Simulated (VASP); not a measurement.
Crystal: Al4Pt.

```
CELL_PARAMETERS angstrom
4.21347 0.00000 0.00000
-2.10673 3.64897 0.00000
0.00000 0.00000 4.91514
ATOMIC_POSITIONS crystal
Al 0.33333 0.66667 0.26400
Al 0.33333 0.66667 0.73600
Al 0.66667 0.33333 0.00000
Al 0.00000 0.00000 0.50000
Pt 0.66667 0.33333 0.50000
```

The cell was generated, and may not be a known phase.

* Program: VASP 6.6.1
* Task: relaxation of cell and atoms
* Functional: PBE
* Potentials or basis: VASP PAW PBE potentials, release 64 (Al, Pt)
* Cutoff: 600 eV
* k mesh: 6 × 6 × 4
* Occupations: gaussian, width 0.1 eV
* Spin: no spin polarisation

At the start: pressure 20.9 GPa; volume 15.11 Å³/atom.

Task: How do energy, volume and symmetry change on relaxing?

Result: Over 15 steps the energy falls by 195.9 meV/atom and the volume is 17.35 Å³/atom (+14.8 %); space group P-6m2 (No. 187, to 0.1 Å) before and after.

The path:
```
step  energy change (eV)  largest force (eV/Å)  pressure (GPa)  volume (Å³)
   1              0.0000                3.1709           20.85        75.57
   2             -0.4481                0.5933           -9.82        99.18
   3             -0.9035                0.3880           -1.30        87.67
   4             -0.9039                0.4188           -1.01        87.42
   5             -0.9038                0.4495           -0.73        87.17
   6             -0.9245                0.2227            0.22        86.24
   7             -0.9328                0.0069            1.27        85.31
   8             -0.9488                0.0732            1.01        85.54
   9             -0.9687                0.3948            0.62        86.19
  10             -0.9705                0.2990            0.68        86.02
  11             -0.9706                0.3231            0.65        86.06
  12             -0.9777                0.1587            0.04        86.61
  13             -0.9789                0.0755           -0.26        86.92
  14             -0.9789                0.0669           -0.26        86.95
  15             -0.9793                0.0271           -0.01        86.73
```

Final structure:
```xyz
5
Lattice="4.3093 0.0000 0.0000 -2.1546 3.7319 0.0000 0.0000 0.0000 5.3928" Properties=species:S:1:pos:R:3 pbc="T T T"
Al    0.0000    2.4879    1.2730
Al    0.0000    2.4879    4.1198
Al    2.1546    1.2440    0.0000
Al    0.0000    0.0000    2.6964
Pt    2.1546    1.2440    2.6964
```

The PBE cell relaxation behind this (5 atoms in its input) took 4.9 min of wall time on one MPI rank of Intel Xeon Platinum 8375C (Ice Lake). The command was `mpirun -np 1 vasp_std > vasp.out`. The host was shared, so the time is rough.
